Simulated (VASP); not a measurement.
# Mo (C2/m) in VASP: further runs

Mo is run at these levels: PBEsol; tasks: single point.

Everything below comes from runs of VASP 6.6.1. Logs are shortened: lines on timing, memory, paths and dates and some standing lists are left out, and cuts for length are marked.

**1. The cell of the first run**

The typed cell holds 1 atom: a = 3.109 Å, b = 2.705 Å, c = 2.682 Å, α = 70.62°, β = 125.27°, γ = 125.07°.

**2. Single point, PBEsol**

INCAR

```
SYSTEM = Mo
PREC = Accurate
ENCUT = 520
EDIFF = 1E-6
ISMEAR = -1
SIGMA = 0.05
LREAL = .False.
LASPH = .True.
NELM = 100
ALGO = Normal
ISIF = 2
LWAVE = .False.
LCHARG = .False.
GGA = PS
NBANDS = 13
```

KPOINTS

```
Automatic mesh
0
Gamma
  11 11 10
  0 0 0
```

POSCAR

```
Mo
1.0
    2.9694366837     -0.0001219970     -0.9206131579
   -1.4839231372      2.2143923096      0.4626487610
   -0.8308578307     -0.0023919644      2.5503681776
Mo
1
Direct
    0.0000000000      0.0000000000      0.5000000000
```

Potentials or basis: VASP PAW PBE potentials, release 64 (Mo_sv).

Launch:

```
$ cat potpaw_PBE.64/Mo_sv/POTCAR > POTCAR
$ mpirun -np 1 vasp_std > vasp.out
```

OUTCAR:

```text
SYSTEM = Mo
   PREC = Accurate
   ENCUT = 520
   EDIFF = 1E-6
   ISMEAR = -1
   LREAL = .False.
   LASPH = .True.
   NELM = 100
   ISIF = 2
   GGA = PS

 ion  position               nearest neighbor table
   1  0.000  0.000  0.500-

  LATTYP: Found a base centered monoclinic cell.
 ALAT       =     3.1088716313
 B/A-ratio  =     1.4245250079
 C/A-ratio  =     0.8627874224
 COS(beta)  =    -0.5774232889

  Lattice vectors:

 A1 = (   1.4839231372,  -2.2143923096,  -0.4626487610)
 A2 = (   1.4855135465,   2.2142703126,  -0.4579643969)
 A3 = (  -0.8308578307,  -0.0023919644,   2.5503681776)

Analysis of symmetry for initial positions (statically):
=====================================================================
 Subroutine PRICEL returns:
 Original cell was already a primitive cell.

 Routine SETGRP: Setting up the symmetry group for a
 base centered monoclinic supercell.

 Subroutine GETGRP returns: Found  4 space group operations
 (whereof  4 operations were pure point group operations)
 out of a pool of  4 trial point group operations.

The static configuration has the point symmetry C_2h.

Analysis of symmetry for dynamics (positions and initial velocities):
=====================================================================
 Subroutine PRICEL returns:
 Original cell was already a primitive cell.

 Routine SETGRP: Setting up the symmetry group for a
 base centered monoclinic supercell.

 Subroutine GETGRP returns: Found  4 space group operations
 (whereof  4 operations were pure point group operations)
 out of a pool of  4 trial point group operations.

The dynamic configuration has the point symmetry C_2h.

 Subroutine INISYM returns: Found  4 space group operations
 (whereof  4 operations are pure point group operations),
 and found     1 'primitive' translations

----------------------------------------------------------------------------------------

                                     Primitive cell

  volume of cell :      15.0758

  direct lattice vectors                    reciprocal lattice vectors
     2.969436684 -0.000121997 -0.920613158     0.374682472  0.225537912  0.122275422
    -1.483923137  2.214392310  0.462648761     0.000166705  0.451603038  0.000477863
    -0.830857831 -0.002391964  2.550368178     0.135219883 -0.000509894  0.436151646

  length of vectors
     3.108871631  2.705476863  2.682295341     0.454098649  0.451603322  0.456632166

  position of ions in fractional coordinates (direct lattice)
     0.000000000  0.000000000  0.500000000

  ion indices of the primitive-cell ions
   primitive index   ion index
                 1           1

----------------------------------------------------------------------------------------

 KPOINTS: Automatic mesh

Automatic generation of k-mesh.
 Grid dimensions read from file:
 generate k-points for:   11   11   10

 Generating k-lattice:

  Cartesian coordinates                     Fractional coordinates (reciprocal lattice)
     0.034062043  0.020503447  0.011115947     0.090909091 -0.000000000 -0.000000000
     0.000015155  0.041054822  0.000043442     0.000000000  0.090909091 -0.000000000
     0.013521988 -0.000050989  0.043615165    -0.000000000  0.000000000  0.100000000

  Length of vectors
     0.041281695  0.041054847  0.045663217

  Shift w.r.t. Gamma in fractional coordinates (k-lattice)
     0.000000000  0.000000000  0.000000000

 Subroutine IBZKPT returns following result:
 ===========================================

 Found    336 irreducible k-points:

 Following reciprocal coordinates:
            Coordinates               Weight
  0.000000  0.000000  0.000000      1.000000
  0.090909  0.000000 -0.000000      4.000000
  0.181818 -0.000000  0.000000      4.000000
  0.272727  0.000000  0.000000      4.000000
  0.363636 -0.000000  0.000000      4.000000
  0.454545  0.000000  0.000000      4.000000
[... 16 lines left out ...]
 -0.454545  0.181818  0.000000      4.000000
 -0.363636  0.181818  0.000000      2.000000
 [... further k-points ...]
   k-points           NKPTS =    336   k-points in BZ     NKDIM =    336   number of bands    NBANDS=     13
   number of dos      NEDOS =    301   number of ions     NIONS =      1
   total plane-waves  NPLWV =   9600
   dimension x,y,z NGX =    24 NGY =   20 NGZ =   20
   dimension x,y,z NGXF=    48 NGYF=   40 NGZF=   40
   ions per type =               1
   NGX,Y,Z   is equivalent  to a cutoff of  12.83, 12.29, 12.40 a.u.
   NGXF,Y,Z  is equivalent  to a cutoff of  25.67, 24.58, 24.79 a.u.
 SYSTEM =  Mo
   PREC   = accura    normal or accurate (medium, high low for compatibility)
   ISTART =      0    job   : 0-new  1-cont  2-samecut
   ICHARG =      2    charge: 1-file 2-atom 10-const
   ISPIN  =      1    spin polarized calculation?
   LNONCOLLINEAR =      F non collinear calculations
   LSORBIT =      F    spin-orbit coupling
   LASPH  =      T    aspherical Exc in radial PAW
   ENCUT  =  520.0 eV  38.22 Ry    6.18 a.u.   5.78  5.03  4.99*2*pi/ulx,y,z
   NELM   =    100;   NELMIN=  2; NELMDL= -5     # of ELM steps
   EDIFF  = 0.1E-05   stopping-criterion for ELM
   LREAL  =      F    real-space projection
   EDIFFG = 0.1E-04   stopping-criterion for IOM
   NSW    =      0    number of steps for IOM
   IBRION =     -1    ionic relax: 0-MD 1-quasi-New 2-CG
   NFREE  =      0    steps in history (QN), initial steepest desc. (CG)
   ISIF   =      2    stress and relaxation
   ISYM   =      2    0-nonsym 1-usesym 2-fastsym
   POTIM  = 0.5000    time-step for ionic-motion
   TEBEG  =    0.0;   TEEND  =   0.0 temperature during run
   PSTRESS=    0.0 pullay stress
   NELECT =      14.0000    total number of electrons
   NUPDOWN=      -1.0000    fix difference up-down
   EMIN   =  10.00;   EMAX   =-10.00  energy-range for DOS
   EFERMI =   0.00;   METHOD = LEGACY
   ISMEAR =    -1;   SIGMA  =   0.05  broadening in eV -4-tet -1-fermi 0-gaus
   EFERMI_NEDOS =   21; number of points for ismear=-14 and -15
   IALGO  =     38    algorithm
   IMIX   =      4    mixing-type and parameters
     AMIX     =   0.40;   BMIX     =  1.00
     AMIX_MAG =   1.60;   BMIX_MAG =  1.00
  volume/ion in A,a.u.               =      15.08       101.74
  Fermi-wavevector in a.u.,A,eV,Ry     =   1.597194  3.018260 34.708871  2.551030
  Thomas-Fermi vector in A             =   2.694839
   LORBIT       =      0    0 simple, 1 ext, 2 COOP (PROOUT), +10 PAW based schemes
   GGA     = PS    functional components
   LHFCALC =     F    Hartree Fock is set to
   AEXX    =    0.0000 exact exchange contribution
   IVDW    =     0    specifies the selected vdW correction
   LEPSILON=     F    determine dielectric tensor
   LRPA    =     F    only Hartree local field effects (RPA)
 non-spin polarized calculation
  energy-cutoff  :      520.00
  volume of cell :       15.08
 maximum number of plane-waves:       417
   NGX = 11   NGY =  9   NGZ =  9

 number of electron      13.9999996 magnetization

 Free energy of the ion-electron system (eV)
  ---------------------------------------------------
  ext. energy  EPLUGINS =         0.00000000
  ---------------------------------------------------
  free energy    TOTEN  =       -11.76395367 eV

  energy without entropy =      -11.75683052  energy(sigma->0) =      -11.76039210

 E-fermi :  13.0270     XC(G=0): -13.7337

 val. band max:       13.0267885971   @ k =  -0.0909   0.3636   0.4000
 cond. band min:      13.0309876813   @ k =   0.1818  -0.0000   0.0000
 fundamental gap:      0.0041990841
 Fermi energy:        13.0270334125

 k-point     1 :       0.0000    0.0000    0.0000
  band No.  band energies     occupation
      1     -48.1410      2.00000
      2     -21.3444      2.00000
      3     -21.3391      2.00000
      4     -21.3334      2.00000
      5       5.6547      2.00000
      6      11.5136      2.00000
      7      11.6111      2.00000
      8      11.7314      2.00000
      9      14.7617      0.00000
     10      14.7852      0.00000
     11      27.8092      0.00000
     12      27.9410      0.00000
     13      27.9960      0.00000

 k-point     2 :       0.0909    0.0000   -0.0000
  band No.  band energies     occupation
      1     -48.1172      2.00000
      2     -21.4717      2.00000
      3     -21.3805      2.00000
      4     -21.3413      2.00000
      5       6.0300      2.00000
      6      11.3551      2.00000
      7      11.5987      2.00000
      8      12.0011      2.00000
      9      14.4882      0.00000
     10      14.7761      0.00000
     11      28.1964      0.00000
     12      28.5280      0.00000
     13      28.6830      0.00000

 k-point     3 :       0.1818   -0.0000    0.0000
  band No.  band energies     occupation
      1     -48.0529      2.00000
      2     -21.8231      2.00000
      3     -21.4890      2.00000
      4     -21.3448      2.00000
      5       6.9768      2.00000
      6      10.8531      2.00000
      7      11.3928      2.00000
      8      13.0310      0.96048
      9      14.1610      0.00000
     10      14.8355      0.00000
     11      28.5191      0.00000
     12      29.8790      0.00000
     13      30.3315      0.00000
[... 305 lines left out ...]
 k-point    23 :      -0.4545    0.1818    0.0000
  band No.  band energies     occupation
      1     -47.8580      2.00000
      2     -22.6336      2.00000
      3     -21.8734      2.00000
      4     -21.4715      2.00000
      5       8.6272      2.00000
      6       9.8968      2.00000
      7      11.4335      2.00000
      8      14.3467      0.00000
      9      15.6533      0.00000
     10      18.3540      0.00000
     11      26.2241      0.00000
     12      27.7038      0.00000
     13      30.9000      0.00000

 k-point    24 :      -0.3636    0.1818    0.0000
  band No.  band energies     occupation
      1     -47.9247      2.00000
      2     -22.4011      2.00000
      3     -21.6898      2.00000
      4     -21.4448      2.00000
      5       8.5236      2.00000
      6      10.2678      2.00000
      7      10.7113      2.00000
      8      13.9769      0.00000
      9      15.4294      0.00000
     10      16.1396      0.00000
     11      27.9086      0.00000
     12      29.0319      0.00000
     13      32.0113      0.00000

 [... further k-points ...]
[... 5 lines left out ...]
  --------------------------------------------------------------------------------------
  -------------------------------------------------------------------------------------
  Total        0.5248997      0.5236496      0.5285253     -0.0000043     -0.0000049     -0.0013724
  in kB       55.7837566     55.6508983     56.1690659     -0.0004529     -0.0005174     -0.1458523
  external PRESSURE =      55.8679069 kB  Pullay stress =       0.0000000 kB

 VOLUME and BASIS-vectors are now :
 -----------------------------------------------------------------------------
  energy-cutoff  :      520.00
  volume of cell :       15.08
      direct lattice vectors                 reciprocal lattice vectors
     2.969436684 -0.000121997 -0.920613158     0.374682472  0.225537912  0.122275422
    -1.483923137  2.214392310  0.462648761     0.000166705  0.451603038  0.000477863
    -0.830857831 -0.002391964  2.550368178     0.135219883 -0.000509894  0.436151646

 POSITION                                       TOTAL-FORCE (eV/Angst)
 -----------------------------------------------------------------------------------
     -0.41543     -0.00120      1.27518         0.000000      0.000000      0.000000
 -----------------------------------------------------------------------------------
    total drift:                               -0.000000      0.000000     -0.000000

  FREE ENERGIE OF THE ION-ELECTRON SYSTEM (eV)
  ---------------------------------------------------
  free  energy   TOTEN  =       -11.7639536710 eV

  energy  without entropy=      -11.7568305206  energy(sigma->0) =      -11.76039210
```

It took 19 s on 1 thread of Intel Xeon Platinum 8559C (Emerald Rapids), shared host; peak memory 0.18 GiB.

What came out:

```
Free energy            : -11.7640 eV
Pressure               : 5.6 GPa
Band gap on the k mesh : zero (bands 7 and 8 overlap by 5.08 eV)
```

Levels at points of the mesh, in eV from the Fermi level:
```tsv
k point	band 5	band 6	band 7	band 8	band 9	band 10
(0.00, 0.00, 0.00)	-7.37	-1.51	-1.42	-1.30	1.73	1.76
(0.00, 0.00, 0.50)	-5.55	-3.50	1.74	1.86	2.37	5.13
```

Caveat: the cell stands under pressure; the PAW data sets were made with another functional, which shifts forces and pressure a little.

**3. Single point, PBEsol**

This run uses another cell than the first one, of 15.23 Å³/atom.

INCAR

```
SYSTEM = Mo
  PREC = Accurate
  ENCUT = 520
  EDIFF = 1E-6
  ISMEAR = -1
  SIGMA = 0.05
  LREAL = .False.
  LASPH = .True.
  NELM = 60
  ALGO = Normal
  ISIF = 2
  LWAVE = .False.
  LCHARG = .True.
  GGA = PS
  LELF = .True.
  LVHAR = .True.
  NBANDS = 13
```

KPOINTS

```
regular mesh
0
Gamma
  11 11 10
  0 0 0
```

POSCAR

```
Mo
1.0
    2.9805389512     -0.0000950703     -0.9234701877
   -1.4894530170      2.2222583202      0.4641121992
   -0.8334676466     -0.0023743998      2.5582120952
Mo
1
Direct
    0.0000000000      0.0000000000      0.5000000000
```

Potentials or basis: VASP PAW PBE potentials, release 64 (Mo_sv).

Launch:

```
$ cat potpaw_PBE.64/Mo_sv/POTCAR > POTCAR
$ mpirun -np 1 vasp_std > vasp.out
```

It took 20 s on 1 thread of Intel Xeon Platinum 8559C (Emerald Rapids), shared host; peak memory 0.17 GiB.

Results (log left out):

- Free energy: -11.7680 eV
- Pressure: 2.5 GPa
- Band gap on the k mesh: zero (bands 7 and 8 overlap by 5.00 eV)

Levels at points of the mesh, in eV from the Fermi level:
```csv
k point,band 4,band 5,band 6,band 7,band 8,band 9,band 10,band 11
"(0.00, 0.00, 0.00)",-34.38,-7.34,-1.50,-1.39,-1.27,1.72,1.74,14.77
"(0.00, 0.00, 0.50)",-34.40,-5.49,-3.45,1.72,1.82,2.34,5.05,11.94
```

Caveat: the PAW data sets were made with another functional, which shifts forces and pressure a little.

**4. Single point, PBEsol**

This run uses another cell than the first one, of 15.34 Å³/atom.

INCAR

```
SYSTEM = Mo
  PREC = Accurate
  ENCUT = 520
  EDIFF = 1E-6
  ISMEAR = -1
  SIGMA = 0.05
  LREAL = .FALSE.
  LASPH = .TRUE.
  NELM = 100
  ALGO = Normal
  ISIF = 2
  LWAVE = .FALSE.
  LCHARG = .FALSE.
  GGA = PS
  NBANDS = 13
```

KPOINTS

```
Automatic mesh
0
G
  11 11 10
  0 0 0
```

POSCAR

```
Mo
1.0
    2.9878493565     -0.0001151319     -0.9257978781
   -1.4931243645      2.2274572152      0.4652536634
   -0.8355767556     -0.0024121871      2.5639954568
Mo
1
Direct
    0.0000000000      0.0000000000      0.5000000000
```

Launch:

```
$ cat potpaw_PBE.64/Mo_sv/POTCAR > POTCAR
$ mpirun -np 1 vasp_std > vasp.out
```

It took 20 s on 1 thread of Intel Xeon Platinum 8559C (Emerald Rapids), shared host; peak memory 0.17 GiB.

It converged, with:

- Free energy: -11.7691 eV
- Pressure: 0.6 GPa
- Band gap on the k mesh: zero (bands 7 and 8 overlap by 4.95 eV)

Levels at points of the mesh, in eV from the Fermi level:
| k point | band 4 | band 5 | band 6 | band 7 | band 8 | band 9 | band 10 | band 11 |
| --- | --- | --- | --- | --- | --- | --- | --- | --- |
| (0.00, 0.00, 0.00) | -34.40 | -7.31 | -1.48 | -1.37 | -1.26 | 1.71 | 1.72 | 14.76 |
| (0.00, 0.00, 0.50) | -34.42 | -5.44 | -3.42 | 1.70 | 1.79 | 2.32 | 5.00 | 11.92 |

Caveat: the PAW data sets were made with another functional, which shifts forces and pressure a little.

**5. The runs side by side**

| cell | gap on the mesh (eV) | pressure (GPa) |
| --- | --- | --- |
| a = 3.109, b = 2.705, c = 2.682 Å, angles 70.6, 125.3, 125.1°, 1 atom | none | 5.6 |
| a = 3.120, b = 2.715, c = 2.691 Å, angles 70.6, 125.3, 125.1°, 1 atom | none | 2.5 |
| a = 3.128, b = 2.722, c = 2.697 Å, angles 70.6, 125.3, 125.1°, 1 atom | none | 0.6 |

Alike in all rows: task single point; level PBEsol; potentials or basis VASP PAW PBE potentials, release 64 (Mo_sv); no spin polarisation; k mesh 11 × 11 × 10; cutoff (eV) 520; smearing fermi-dirac 0.05 eV.

Caveats: the PAW data sets were made with another functional, which shifts forces and pressure a little; the cell stands under pressure (at least some runs).

Absolute energies hang on the potentials; compare differences alone.
